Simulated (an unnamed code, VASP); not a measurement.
TlPdCl3: VASP beside the unnamed code

```
Tl Pd Cl
1.0
     5.35741    0.00000    0.00000
     0.00000    5.35741    0.00000
     0.00000    0.00000    5.35741
Tl Pd Cl
1 1 3
Direct
  0.50000 0.50000 0.50000
  0.00000 0.00000 0.00000
  0.00000 0.50000 0.50000
  0.50000 0.00000 0.50000
  0.50000 0.50000 0.00000
```

Alike in both runs: functional PBE; k mesh 8 × 8 × 8; occupations gaussian, width 0.1 eV; collinear spin.

The unnamed code relaxed the structure, and its values are those at the end. VASP's run is a single point on that final structure, the one shown.

|  | VASP | unnamed code |
| --- | --- | --- |
| version | VASP 6.6.1 | unnamed code |
| potentials or method | VASP PAW PBE potentials, release 64 (Tl_d, Pd, Cl) | scalar-relativistic, plane waves, PAW |
| plane-wave cutoff (eV) | 520 | 420 |
| valence electrons in the cell | 44 | 52 |

The unnamed code gave:

- gap on the k mesh at the Fermi level (eV): none
- pressure (GPa): 0.0
- net moment per atom (μB): 0.12
- size of the moment on the site where the two differ most (μB): 0.59

Question: Which values does VASP return?

Answer: gap on the k mesh at the Fermi level (eV): none; pressure (GPa): -0.1; net moment per atom (μB): 0.12; size of the moment on the site where the two differ most (μB): 0.58.

Site moments also hang on the region over which each program counts them. A gap of «none» marks a metal or a gap that the smearing closes. With one functional, cell and mesh, what is left measures potentials, basis and numerics. VASP's potentials hold 44 valence electrons a cell and the unnamed code's 52, so a difference there can come from the potentials and not from the codes.

Neither program's run includes spin-orbit coupling.

Cost of the runs:

|  | VASP | unnamed code |
| --- | --- | --- |
| wall time | not given | 47 s |
| run on | 1 core | 1 thread |
| processor | Intel Xeon (Emerald Rapids) | Intel Xeon 6975P-C (Granite Rapids) |
| launch command | `mpirun -np 1 vasp_std > vasp.out` | `dft run input.yaml --threads 1 --pin off --max-ram 2048MiB --backend cpu --events-out ev --progress --plain --runs-dir out` |

Each time is that of a single run on a shared host, so it is rough. The unnamed code's time covers its whole relaxation, of 4 steps. The unnamed code was a development build.
